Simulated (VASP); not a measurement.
Write the native input for VASP 6.6.1 that does the following.

* Task: single point
* Functional: LDA
* Potentials or basis: VASP PAW LDA potentials, release 64 (Si)
* Cutoff: 500 eV
* k mesh: 9 × 9 × 6
* Occupations: gaussian, width 0.02 eV
* Spin: no spin polarisation
* Dipole correction: no
* Further INCAR settings: ALGO = Normal; EDIFF = 1e-06; NBANDS = 16

The structure of Si lies in POSCAR:

```
Si
1.0
    3.8084220678      0.0000000000      0.0000000000
   -1.9042110339      3.2981902590      0.0000000000
    0.0000000000      0.0000000000      6.2255229962
Si
4
Direct
    0.3333333333      0.6666666667     -0.0007520153
    0.6666666667      0.3333333333      0.4992479847
    0.3333333333      0.6666666667      0.3747520153
    0.6666666667      0.3333333333      0.8747520153
```

This isn't the form of Si at room conditions, which is diamond.

This cell differs from its parent crystal: strained cell.

One way to write it, as run:

INCAR

```
ALGO = Normal
EDIFF = 1E-6
ENCUT = 500
GGA_COMPAT = F
ISIF = 2
ISMEAR = 0
LASPH = T
LCHARG = F
LREAL = F
LWAVE = F
NBANDS = 16
NELM = 120
PREC = Accurate
SIGMA = 0.02
```

KPOINTS

```
k-points
0
Gamma
  9 9 6
```

Potentials or basis: VASP PAW LDA potentials, release 64 (Si).

Launch:

```console
$ cat potpaw_LDA.64/Si/POTCAR > POTCAR
$ mpirun -np 1 vasp_std > vasp.out
```

It gave:

```
Pressure               : 0.8 GPa
Band gap on the k mesh : 0.26 eV (least direct gap 0.89 eV)
```

Caveat: the cell differs from its parent crystal (strained cell).

Run time: 37 s on 1 thread of Intel(R) Xeon(R) Processor (Emerald Rapids) (shared host), peak memory 0.17 GiB.
